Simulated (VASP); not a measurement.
# Cu (P2_1/m) in VASP: further runs

Cu is run at these levels: LDA; tasks: single point.

All numbers are computed with VASP 6.6.1; they aren't measurements. Logs are shortened: lines on timing, memory, paths and dates and some standing lists are left out, and cuts for length are marked.

### 1 The cell of the first run

Symmetry: P2_1/m, No. 11, monoclinic system. Conventional cell: a = 2.424 Å, b = 4.037 Å, c = 2.424 Å, α = 90.00°, β = 112.80°, γ = 90.00°. Within 3.1 Å of Cu (site symmetry m) lie 14 Cu at 2.36 to 3.01 Å.

### 2 Single point, LDA (atoms displaced along several vibrational modes)

Input file INCAR:

```
  PREC = Accurate
  ENCUT = 520
  EDIFF = 1E-6
  ISMEAR = 0
  SIGMA = 0.15
  LREAL = F
  LASPH = T
  NELM = 80
  ALGO = Fast
  ISIF = 2
  LWAVE = F
  LCHARG = F
  GGA = CA
  NBANDS = 18
```

Input file KPOINTS:

```
regular mesh
0
Gamma
  20 20 12
```

Input file POSCAR:

```
Cu
1.0
   -1.4273957350      1.4273957350      1.3410790631
    1.4273957350     -1.4273957350      1.3410790631
    2.8547914700      2.8547914700      0.0000000000
Cu
2
Direct
   -0.0011467395     -0.0529142044      0.0000000000
    0.5011467395      0.5529142044      0.5000000000
```

Potentials or basis: VASP PAW LDA potentials, release 64 (Cu).

Started as:

```bash
cat potpaw_LDA.64/Cu/POTCAR > POTCAR
mpirun -np 1 vasp_std > vasp.out
```

OUTCAR:

```text
PREC = Accurate
   ENCUT = 520
   EDIFF = 1E-6
   ISMEAR = 0
   LREAL = F
   LASPH = T
   NELM = 80
   ISIF = 2
   GGA = CA

 ion  position               nearest neighbor table
   1  0.999  0.947  0.000-   2 2.36   2 2.36   2 2.52   2 2.52   2 2.71   2 2.71
   2  0.501  0.553  0.500-   1 2.36   1 2.36   1 2.52   1 2.52   1 2.71   1 2.71

  LATTYP: Found a base centered orthorhombic cell.
 ALAT       =     2.6821581262
 B/A-ratio  =     1.5052374337
 C/A-ratio  =     1.5052374337

  Lattice vectors:

 A1 = (  -1.4273957350,   1.4273957350,   1.3410790631)
 A2 = (   1.4273957350,  -1.4273957350,   1.3410790631)
 A3 = (   2.8547914700,   2.8547914700,   0.0000000000)

Analysis of symmetry for initial positions (statically):
=====================================================================
 Subroutine PRICEL returns:
 Original cell was already a primitive cell.

 Routine SETGRP: Setting up the symmetry group for a
 base centered orthorhombic supercell.

 Subroutine GETGRP returns: Found  4 space group operations
 (whereof  2 operations were pure point group operations)
 out of a pool of  8 trial point group operations.

The static configuration has the point symmetry C_1h.
 The point group associated with its full space group is C_2h.

Analysis of symmetry for dynamics (positions and initial velocities):
=====================================================================
 Subroutine PRICEL returns:
 Original cell was already a primitive cell.

 Routine SETGRP: Setting up the symmetry group for a
 base centered orthorhombic supercell.

 Subroutine GETGRP returns: Found  4 space group operations
 (whereof  2 operations were pure point group operations)
 out of a pool of  8 trial point group operations.

The dynamic configuration has the point symmetry C_1h.
 The point group associated with its full space group is C_2h.

 Subroutine INISYM returns: Found  4 space group operations
 (whereof  2 operations are pure point group operations),
 and found     1 'primitive' translations

----------------------------------------------------------------------------------------

                                     Primitive cell

  volume of cell :      21.8591

  direct lattice vectors                    reciprocal lattice vectors
    -1.427395735  1.427395735  1.341079063    -0.175144141  0.175144141  0.372834096
     1.427395735 -1.427395735  1.341079063     0.175144141 -0.175144141  0.372834096
     2.854791470  2.854791470  0.000000000     0.175144141  0.175144141  0.000000000

  length of vectors
     2.423511960  2.423511960  4.037284815     0.447611666  0.447611666  0.247691220

  position of ions in fractional coordinates (direct lattice)
     0.998853260  0.947085796  0.000000000
     0.501146740  0.552914204  0.500000000

  ion indices of the primitive-cell ions
   primitive index   ion index
                 1           1
                 2           2

----------------------------------------------------------------------------------------

 KPOINTS: regular mesh

Automatic generation of k-mesh.
 Grid dimensions read from file:
 generate k-points for:   20   20   12

 Generating k-lattice:

  Cartesian coordinates                     Fractional coordinates (reciprocal lattice)
    -0.008757207  0.008757207  0.018641705     0.050000000  0.000000000  0.000000000
     0.008757207 -0.008757207  0.018641705     0.000000000  0.050000000  0.000000000
     0.014595345  0.014595345  0.000000000     0.000000000  0.000000000  0.083333333

  Length of vectors
     0.022380583  0.022380583  0.020640935

  Shift w.r.t. Gamma in fractional coordinates (k-lattice)
     0.000000000  0.000000000  0.000000000

 Subroutine IBZKPT returns following result:
 ===========================================

 Found   1414 irreducible k-points:

 Following reciprocal coordinates:
            Coordinates               Weight
  0.000000  0.000000  0.000000      1.000000
  0.050000  0.000000  0.000000      2.000000
  0.000000  0.050000  0.000000      2.000000
  0.100000  0.000000  0.000000      2.000000
  0.000000  0.100000  0.000000      2.000000
  0.150000  0.000000  0.000000      2.000000
[... 16 lines left out ...]
  0.100000  0.050000  0.000000      2.000000
  0.050000  0.100000  0.000000      2.000000
 [... further k-points ...]
   k-points           NKPTS =   1414   k-points in BZ     NKDIM =   1414   number of bands    NBANDS=     18
   number of dos      NEDOS =    301   number of ions     NIONS =      2
   total plane-waves  NPLWV =   9720
   dimension x,y,z NGX =    18 NGY =   18 NGZ =   30
   dimension x,y,z NGXF=    36 NGYF=   36 NGZF=   60
   ions per type =               2
   NGX,Y,Z   is equivalent  to a cutoff of  12.35, 12.35, 12.35 a.u.
   NGXF,Y,Z  is equivalent  to a cutoff of  24.69, 24.69, 24.71 a.u.
 SYSTEM =  unknown system
   PREC   = accura    normal or accurate (medium, high low for compatibility)
   ISTART =      0    job   : 0-new  1-cont  2-samecut
   ICHARG =      2    charge: 1-file 2-atom 10-const
   ISPIN  =      1    spin polarized calculation?
   LNONCOLLINEAR =      F non collinear calculations
   LSORBIT =      F    spin-orbit coupling
   LASPH  =      T    aspherical Exc in radial PAW
   ENCUT  =  520.0 eV  38.22 Ry    6.18 a.u.   4.51  4.51  7.51*2*pi/ulx,y,z
   NELM   =     80;   NELMIN=  2; NELMDL= -5     # of ELM steps
   EDIFF  = 0.1E-05   stopping-criterion for ELM
   LREAL  =      F    real-space projection
[... 7 lines left out ...]
   TEBEG  =    0.0;   TEEND  =   0.0 temperature during run
   PSTRESS=    0.0 pullay stress
   NELECT =      22.0000    total number of electrons
   NUPDOWN=      -1.0000    fix difference up-down
   EMIN   =  10.00;   EMAX   =-10.00  energy-range for DOS
   EFERMI =   0.00;   METHOD = LEGACY
   ISMEAR =     0;   SIGMA  =   0.15  broadening in eV -4-tet -1-fermi 0-gaus
   EFERMI_NEDOS =   21; number of points for ismear=-14 and -15
   IALGO  =     68    algorithm
   IMIX   =      4    mixing-type and parameters
     AMIX     =   0.40;   BMIX     =  1.00
     AMIX_MAG =   1.60;   BMIX_MAG =  1.00
  volume/ion in A,a.u.               =      10.93        73.76
  Fermi-wavevector in a.u.,A,eV,Ry     =   1.640607  3.100298 36.621342  2.691593
  Thomas-Fermi vector in A             =   2.731217
   LORBIT       =      0    0 simple, 1 ext, 2 COOP (PROOUT), +10 PAW based schemes
   GGA     = CA    functional components
   LHFCALC =     F    Hartree Fock is set to
   AEXX    =    0.0000 exact exchange contribution
   IVDW    =     0    specifies the selected vdW correction
   LEPSILON=     F    determine dielectric tensor
   LRPA    =     F    only Hartree local field effects (RPA)
 non-spin polarized calculation
 RMM-DIIS sequential band-by-band and
 Gauss-broadening in eV      SIGMA  =   0.15
  energy-cutoff  :      520.00
  volume of cell :       21.86
 maximum number of plane-waves:       607
 NGX is ok and might be reduce to    18

 number of electron      22.0000009 magnetization

 Free energy of the ion-electron system (eV)
  ---------------------------------------------------
  ext. energy  EPLUGINS =         0.00000000
  ---------------------------------------------------
  free energy    TOTEN  =        -9.31033453 eV

  energy without entropy =       -9.30274565  energy(sigma->0) =       -9.30654009

 E-fermi :   8.3505     XC(G=0): -13.5604

 val. band max:        8.3497498419   @ k =   0.1500   0.5000  -0.1667
 cond. band min:       8.3517983420   @ k =   0.0500   0.5000   0.0000
 fundamental gap:      0.0020485001
 Fermi energy:         8.3505454526

 k-point     1 :       0.0000    0.0000    0.0000
  band No.  band energies     occupation
      1      -1.5953      2.00000
      2       2.8032      2.00000
      3       4.4093      2.00000
      4       4.7772      2.00000
      5       5.0126      2.00000
      6       5.1260      2.00000
[... 10 lines left out ...]
     17      33.6077      0.00000
     18      33.8281      0.00000

 k-point     2 :       0.0500    0.0000    0.0000
  band No.  band energies     occupation
      1      -1.5153      2.00000
      2       2.8520      2.00000
      3       4.4077      2.00000
      4       4.7822      2.00000
      5       5.0307      2.00000
      6       5.1128      2.00000
[... 10 lines left out ...]
     17      33.4565      0.00000
     18      33.5252      0.00000

 k-point     3 :       0.0000    0.0500    0.0000
  band No.  band energies     occupation
      1      -1.5155      2.00000
      2       2.8508      2.00000
      3       4.4093      2.00000
      4       4.8004      2.00000
      5       5.0107      2.00000
      6       5.1185      2.00000
[... 10 lines left out ...]
     17      33.4955      0.00000
     18      33.5889      0.00000

 k-point     4 :       0.1000    0.0000    0.0000
  band No.  band energies     occupation
      1      -1.2769      2.00000
      2       2.9928      2.00000
      3       4.3984      2.00000
      4       4.7817      2.00000
      5       5.0712      2.00000
      6       5.1000      2.00000
[... 375 lines left out ...]
      4       4.8309      2.00000
      5       5.0023      2.00000
      6       5.1044      2.00000
[... 10 lines left out ...]
     17      33.3656      0.00000
     18      33.5407      0.00000

 k-point    23 :       0.1000    0.0500    0.0000
  band No.  band energies     occupation
      1      -1.0766      2.00000
      2       3.1044      2.00000
      3       4.3229      2.00000
      4       4.8394      2.00000
      5       5.0611      2.00000
      6       5.0649      2.00000
[... 10 lines left out ...]
     17      32.4223      0.00000
     18      33.2006      0.00000

 k-point    24 :       0.0500    0.1000    0.0000
  band No.  band energies     occupation
      1      -1.0772      2.00000
      2       3.1000      2.00000
      3       4.3307      2.00000
      4       4.9024      2.00000
      5       4.9921      2.00000
      6       5.0810      2.00000
[... 10 lines left out ...]
     17      32.3386      0.00000
     18      33.0863      0.00000

 [... further k-points ...]

------------------------ aborting loop because EDIFF is reached ----------------------------------------

  FORCE on cell =-STRESS in cart. coord.  units (eV):
  Direction    XX          YY          ZZ          XY          YZ          ZX
  --------------------------------------------------------------------------------------
  -------------------------------------------------------------------------------------
  Total        0.5042006      0.5042006      0.2293234      0.0673659      0.0657912     -0.0657912
  in kB       36.9556417     36.9556417     16.8083759      4.9376173      4.8221970     -4.8221969
  external PRESSURE =      30.2398864 kB  Pullay stress =       0.0000000 kB

 VOLUME and BASIS-vectors are now :
 -----------------------------------------------------------------------------
  energy-cutoff  :      520.00
  volume of cell :       21.86
      direct lattice vectors                 reciprocal lattice vectors
    -1.427395735  1.427395735  1.341079063    -0.175144141  0.175144141  0.372834096
     1.427395735 -1.427395735  1.341079063     0.175144141 -0.175144141  0.372834096
     2.854791470  2.854791470  0.000000000     0.175144141  0.175144141  0.000000000

 POSITION                                       TOTAL-FORCE (eV/Angst)
 -----------------------------------------------------------------------------------
     -0.07389      0.07389      2.60966        -0.052886      0.052886      0.476192
      1.50129      1.35350      1.41358         0.052886     -0.052886     -0.476192
 -----------------------------------------------------------------------------------
    total drift:                               -0.000000     -0.000000      0.000000

  FREE ENERGIE OF THE ION-ELECTRON SYSTEM (eV)
  ---------------------------------------------------
  free  energy   TOTEN  =        -9.3103345257 eV

  energy  without entropy=       -9.3027456495  energy(sigma->0) =       -9.30654009
```

It took 12 min on 1 thread of Intel Xeon 8259CL, shared host; peak memory 0.51 GiB.

Results:

```
Free energy            : -9.3103 eV
Pressure               : 3.0 GPa
Largest force          : 0.482 eV/Å
Band gap on the k mesh : zero (bands 11 and 12 overlap by 6.64 eV)
```

Forces in eV/Å, atoms in the order of the input:
```
Cu  -0.053  0.053  0.476
Cu   0.053 -0.053 -0.476
```

Stress tensor (GPa, compression positive):
```
 3.70  0.49 -0.48
 0.49  3.70  0.48
-0.48  0.48  1.68
```

Caveat: the cell differs from its parent crystal (atoms displaced along several vibrational modes); the cell stands under pressure.

### 3 Single point, LDA (atoms displaced along several vibrational modes)

Input file INCAR:

```
  PREC = Accurate
  ENCUT = 520
  EDIFF = 1E-7
  ISMEAR = 0
  SIGMA = 0.15
  LREAL = False
  LASPH = True
  NELM = 80
  ALGO = Fast
  ISIF = 2
  LWAVE = False
  LCHARG = False
  NBANDS = 18
```

Input file KPOINTS:

```
Automatic mesh
0
Gamma
  20 20 12
```

Input file POSCAR:

```
Cu
1.0
   -1.4273957350      1.4273957350      1.3410790631
    1.4273957350     -1.4273957350      1.3410790631
    2.8547914700      2.8547914700      0.0000000000
Cu
2
Direct
    0.0630078636     -0.1440619961      0.0000000000
    0.4369921364      0.6440619961      0.5000000000
```

Potentials or basis: VASP PAW LDA potentials, release 64 (Cu).

Started as:

```bash
cat potpaw_LDA.64/Cu/POTCAR > POTCAR
mpirun -np 1 vasp_std > vasp.out
```

It took 13 min on 1 thread of Intel Xeon 8259CL, shared host; peak memory 0.51 GiB.

Results (log left out):

```
Free energy            : -9.2343 eV
Pressure               : 4.1 GPa
Largest force          : 0.530 eV/Å
Band gap on the k mesh : zero (bands 11 and 12 overlap by 6.10 eV)
```

Forces in eV/Å, atoms in the order of the input:
```
Cu   0.356 -0.356  0.163
Cu  -0.356  0.356 -0.163
```

Stress tensor (GPa, compression positive):
```
 9.66 -0.81 -2.56
-0.81  9.66  2.56
-2.56  2.56 -6.90
```

Levels at points of the mesh, in eV from the Fermi level:
| k point | band 7 | band 8 | band 9 | band 10 | band 11 | band 12 | band 13 | band 14 | band 15 | band 16 |
| --- | --- | --- | --- | --- | --- | --- | --- | --- | --- | --- |
| (0.00, 0.00, 0.00) | -2.73 | -2.50 | -2.35 | -2.31 | -1.62 | -1.10 | 4.31 | 20.07 | 21.00 | 22.16 |
| (0.50, 0.00, 0.00) | -2.81 | -1.96 | -1.87 | -1.78 | -0.06 | 1.09 | 8.05 | 8.51 | 10.52 | 10.90 |
| (0.00, 0.50, 0.00) | -2.69 | -1.91 | -1.86 | -1.59 | -0.79 | 1.81 | 6.53 | 7.16 | 11.69 | 12.21 |
| (0.50, 0.50, 0.00) | -2.76 | -1.94 | -1.66 | -1.51 | 1.17 | 2.19 | 10.18 | 10.47 | 10.70 | 11.73 |
| (0.00, 0.00, 0.50) | -2.78 | -2.78 | -2.24 | -2.24 | -2.04 | -2.04 | 13.41 | 13.41 | 21.42 | 21.42 |
| (0.50, 0.00, 0.50) | -1.97 | -1.97 | -1.77 | -1.77 | -0.19 | -0.19 | 4.81 | 4.81 | 17.92 | 17.92 |
| (0.00, 0.50, 0.50) | -2.43 | -2.43 | -1.83 | -1.83 | 0.78 | 0.78 | 4.00 | 4.00 | 18.62 | 18.62 |
| (0.50, 0.50, 0.50) | -1.70 | -1.70 | -1.57 | -1.57 | 1.04 | 1.04 | 6.91 | 6.91 | 13.28 | 13.28 |

Caveat: the cell differs from its parent crystal (atoms displaced along several vibrational modes); the stress differs along the axes, from -7 to 10 GPa.

### 4 Single point, LDA (atoms displaced along several vibrational modes)

Input file INCAR:

```
SYSTEM = Cu
ALGO = Fast
EDIFF = 1E-6
ENCUT = 520
ISIF = 2
ISMEAR = 0
LASPH = .TRUE.
LCHARG = .FALSE.
LREAL = .FALSE.
LWAVE = .FALSE.
NBANDS = 18
NELM = 100
PREC = Accurate
SIGMA = 0.15
```

Input file KPOINTS:

```
k-points
0
G
  20 20 12
  0 0 0
```

Input file POSCAR:

```
Cu
1.0
   -1.4273957350      1.4273957350      1.3410790631
    1.4273957350     -1.4273957350      1.3410790631
    2.8547914700      2.8547914700      0.0000000000
Cu
2
Direct
   -0.0281772114     -0.0799446764      0.0000000000
    0.5281772114      0.5799446764      0.5000000000
```

Started as:

```bash
cat potpaw_LDA.64/Cu/POTCAR > POTCAR
mpirun -np 1 vasp_std > vasp.out
```

Run time: 14 min. Hardware: 1 thread of Intel Xeon 8259CL, shared host; peak memory 0.51 GiB.

Results (log left out):

```
Free energy            : -9.2079 eV
Pressure               : 5.3 GPa
Largest force          : 0.941 eV/Å
Band gap on the k mesh : zero (bands 11 and 12 overlap by 6.60 eV)
```

Forces on the atoms (eV/Å):
```
Cu  -0.099  0.099  0.931
Cu   0.099 -0.099 -0.931
```

Stress tensor (GPa, compression positive):
```
 7.21  3.82 -1.00
 3.82  7.21  1.00
-1.00  1.00  1.58
```

Levels at points of the mesh, in eV from the Fermi level:
```csv
k point,band 8,band 9,band 10,band 11,band 12,band 13,band 14,band 15
"(0.00, 0.00, 0.00)",-2.50,-2.28,-2.10,-1.66,-1.06,4.34,19.56,20.59
"(0.50, 0.00, 0.00)",-1.96,-1.92,-1.76,0.23,0.83,8.78,9.15,9.88
"(0.00, 0.50, 0.00)",-2.24,-1.92,-1.82,-0.19,1.29,7.72,8.20,10.81
"(0.50, 0.50, 0.00)",-1.92,-1.60,-1.49,-0.67,4.08,7.91,7.99,10.74
"(0.00, 0.00, 0.50)",-2.71,-2.21,-2.21,-2.05,-2.05,13.42,13.42,21.66
"(0.50, 0.00, 0.50)",-1.95,-1.51,-1.51,-0.49,-0.49,4.98,4.98,17.77
"(0.00, 0.50, 0.50)",-2.02,-1.65,-1.65,0.01,0.01,4.67,4.67,17.72
"(0.50, 0.50, 0.50)",-2.15,-1.55,-1.55,2.72,2.72,5.38,5.38,13.16
```

Caveat: the cell differs from its parent crystal (atoms displaced along several vibrational modes); the stress differs along the axes, from 2 to 7 GPa.

### 5 The runs side by side

| cell | further INCAR settings | gap on the mesh (eV) | pressure (GPa) | largest force (eV/Å) |
| --- | --- | --- | --- | --- |
| as given, atomic positions A | ALGO = Fast; EDIFF = 1e-06; NBANDS = 18 | none | 3.0 | 0.48 |
| as given, atomic positions B | ALGO = Fast; EDIFF = 1e-07; NBANDS = 18 | none | 4.1 | 0.53 |
| as given, atomic positions C | ALGO = Fast; EDIFF = 1e-06; NBANDS = 18 | none | 5.3 | 0.94 |

Alike in all rows: task single point; level LDA; potentials or basis VASP PAW LDA potentials, release 64 (Cu); no spin polarisation; k mesh 20 × 20 × 12; cutoff (eV) 520; smearing gaussian 0.15 eV.

Caveats: the cell stands under pressure (at least some runs); the stress differs along the axes, from -7 to 10 GPa (at least some runs); the stress differs along the axes, from 2 to 7 GPa (at least some runs).

Total energies depend on the potentials used, so only differences within one code and one set of settings carry meaning.
